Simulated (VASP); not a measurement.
Zr2BeMo3: single point with PBE

The system is Zr2BeMo3.

```xyz
6
Lattice="3.2411 0.0000 0.0000 0.0000 3.2411 0.0000 0.0000 0.0000 9.9895" Properties=species:S:1:pos:R:3 pbc="T T T"
Zr    0.0000    1.6206    7.6042
Zr    1.6206    0.0000    2.3853
Be    0.0000    0.0000    0.0000
Mo    1.6206    1.6206    0.0000
Mo    0.0000    1.6206    4.2933
Mo    1.6206    0.0000    5.6962
```

The cell was generated, and may not be a known phase.

```json
{
 "Program": "VASP 6.6.1",
 "Task": "single point",
 "Functional": "PBE",
 "Potentials or basis": "VASP PAW PBE potentials, release 64 (Zr_sv, Be, Mo_sv)",
 "Cutoff": "600 eV",
 "k mesh": "5 × 5 × 2",
 "Occupations": "gaussian, width 0.2 eV",
 "Spin": "no spin polarisation"
}
```

```
Pressure               : 0.0 GPa
Largest force          : 0.041 eV/Å
Band gap on the k mesh : zero (bands 34 and 35 overlap by 0.71 eV)
```

Forces in eV/Å, atoms in the order of the input:
```
Zr   0.000  0.000  0.017
Zr   0.000  0.000 -0.017
Be   0.000  0.000  0.000
Mo   0.000  0.000  0.000
Mo   0.000  0.000 -0.041
Mo   0.000  0.000  0.041
```

Stress tensor (GPa, compression positive):
```
 0.04  0.00  0.00
 0.00  0.04  0.00
 0.00  0.00 -0.17
```

Levels at points of the mesh, in eV from the Fermi level:
| k point | band 30 | band 31 | band 32 | band 33 | band 34 | band 35 | band 36 | band 37 | band 38 | band 39 |
| --- | --- | --- | --- | --- | --- | --- | --- | --- | --- | --- |
| (0.00, 0.00, 0.00) | -0.44 | -0.44 | -0.40 | -0.21 | -0.21 | 0.28 | 0.90 | 1.06 | 1.06 | 1.23 |
| (0.00, 0.00, 0.50) | -0.51 | -0.51 | -0.40 | 0.06 | 0.06 | 0.21 | 0.32 | 0.57 | 0.57 | 1.22 |

Run time: 74 s on 1 thread of Intel(R) Xeon(R) Processor (Emerald Rapids), on a shared host, peak memory 0.26 GiB.

Caveat: the k points lie up to 0.39 Å⁻¹ apart, too coarse for converged energies and pressures of a metal.
